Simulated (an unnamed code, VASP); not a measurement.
# Two plane-wave programs on Ir

The input INCAR:

```
SYSTEM = Ir
PREC = Accurate
ENCUT = 600
EDIFF = 1E-7
ISMEAR = 0
SIGMA = 0.1
LREAL = .False.
LASPH = .True.
NELM = 80
ALGO = Normal
ISIF = 3
LWAVE = .False.
LCHARG = .False.
GGA = PE
IBRION = 2
NSW = 80
EDIFFG = -0.05
```

File KPOINTS:

```
regular mesh
0
Gamma
  6 6 6
  0 0 0
```

Contents of POSCAR:

```
Ir
1.0
    0.0000000000      3.3615455570      3.3615455570
    3.3615455570      0.0000000000      3.3615455570
    3.3615455570      3.3615455570      0.0000000000
Ir
2
Direct
    0.0000000000      0.0000000000      0.0000000000
    0.2500000000      0.2500000000      0.2500000000
```

Input for the unnamed code:

```yaml
crystal:
  lattice:
    - [0.0, 3.361545557, 3.361545557]
    - [3.361545557, 0.0, 3.361545557]
    - [3.361545557, 3.361545557, 0.0]
  atoms:
    - { symbol: Ir, position: [0.0, 0.0, 0.0] }
    - { symbol: Ir, position: [0.25, 0.25, 0.25] }
basis:
  ecutwfc: 420
kpoints:
  mp_grid: { grid: [6, 6, 6] }
hamiltonian:
  xc: pbe
scf:
  occupations: { method: gaussian, width: 0.1 }
output:
  forces: true
  stress: true
  eigenvalues: true
relax:
  adjacent_minimum: "off"
  f_tol: 0.05
  max_steps: 60
  cell: { stress_tol: 0.5 }
```

Alike in both runs: task relaxation of cell and atoms; functional PBE; k mesh 6 × 6 × 6; occupations gaussian, width 0.1 eV; no spin polarisation.

```csv
,VASP,unnamed code
version,VASP 6.6.1,unnamed code
potentials or method,"VASP PAW PBE potentials, release 64 (Ir), cutoff 600 eV","scalar-relativistic, plane waves, PAW"
valence electrons in the cell,18,34
```

|  | VASP | unnamed code | unnamed code less VASP |
| --- | --- | --- | --- |
| gap on the k mesh at the Fermi level, each at its own relaxed structure (eV) | none | none | - |
| relaxed volume (Å³/atom) | 21.59 | 21.62 | +0.029 |
| relaxed cell length with the largest relative difference (Å) | 3.938 | 3.940 | +0.0018 |

A gap of «none» marks a metal or a gap that the smearing closes. VASP's potentials hold 18 valence electrons a cell and the unnamed code's 34, so a difference there can come from the potentials and not from the codes.

Neither program's run includes spin-orbit coupling. Noted on VASP's run: the volume moved by over 15 %.

Cost of the runs:

- unnamed code: 11 s of wall time on 1 thread of an Arm Neoverse V1, started by `dft run input.yaml --threads 1 --pin off --max-ram 2560MiB --backend cpu --events-out ev --progress --plain --runs-dir out`.

Each time is that of a single run on a shared host, so it is rough. The unnamed code's time covers its whole relaxation, of 7 steps. The unnamed code was a development build. These times show the scale of the cost.
